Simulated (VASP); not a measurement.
A run of VASP 6.6.1 is set up as follows.

Contents of INCAR:

```
PREC = Accurate
ENCUT = 520
EDIFF = 1E-6
ISMEAR = 0
SIGMA = 0.02
LREAL = False
LASPH = True
NELM = 100
ALGO = Normal
ISIF = 2
LWAVE = False
LCHARG = True
GGA = PE
LELF = True
LVHAR = True
NBANDS = 39
```

File KPOINTS:

```
regular mesh
0
Gamma
  12 12 4
```

POSCAR

```
SnGe2Te3
1.0
    4.3189498229      0.0000000000      0.0000000000
   -2.1594749115      3.7403202643      0.0000000000
    0.0000000000      0.0000000000     11.0487192239
Sn Ge Te
1 2 3
Direct
    0.3333333333      0.6666666667      0.3363529626
    0.0000000000      0.0000000000      0.9950742918
    0.6666666667      0.3333333333      0.6769669565
    0.0000000000      0.0000000000      0.4921300080
    0.6666666667      0.3333333333      0.1273686240
    0.3333333333      0.6666666667      0.8091070773
```

Potentials or basis: VASP PAW PBE potentials, release 64 (Sn_d, Ge_d, Te).

Launch:

```console
$ cat potpaw_PBE.64/Sn_d/POTCAR potpaw_PBE.64/Ge_d/POTCAR potpaw_PBE.64/Te/POTCAR > POTCAR
$ mpirun -np 1 vasp_std > vasp.out
```

Problem. Predict the pressure.

Solution. 0.0 GPa.

Problem. Predict the largest force.

Solution. 0.013 eV/Å.

Problem. Predict the band gap on the k mesh.

Solution. 0.52 eV (least direct gap 0.63 eV).

Forces in eV/Å, atoms in the order of the input:
```
Sn   0.000  0.000 -0.013
Ge   0.000  0.000 -0.004
Ge   0.000  0.000 -0.010
Te   0.000  0.000  0.010
Te   0.000  0.000  0.005
Te   0.000  0.000  0.012
```

Caveat: spin-orbit coupling is left out, which moves the levels of the heavy elements. A k mesh can miss the band edges.

Timing: the PBE single point behind this (6 atoms in its input) needed 15 min of wall time on one MPI rank of Intel Xeon 8481C. The host was shared, so the time is rough.
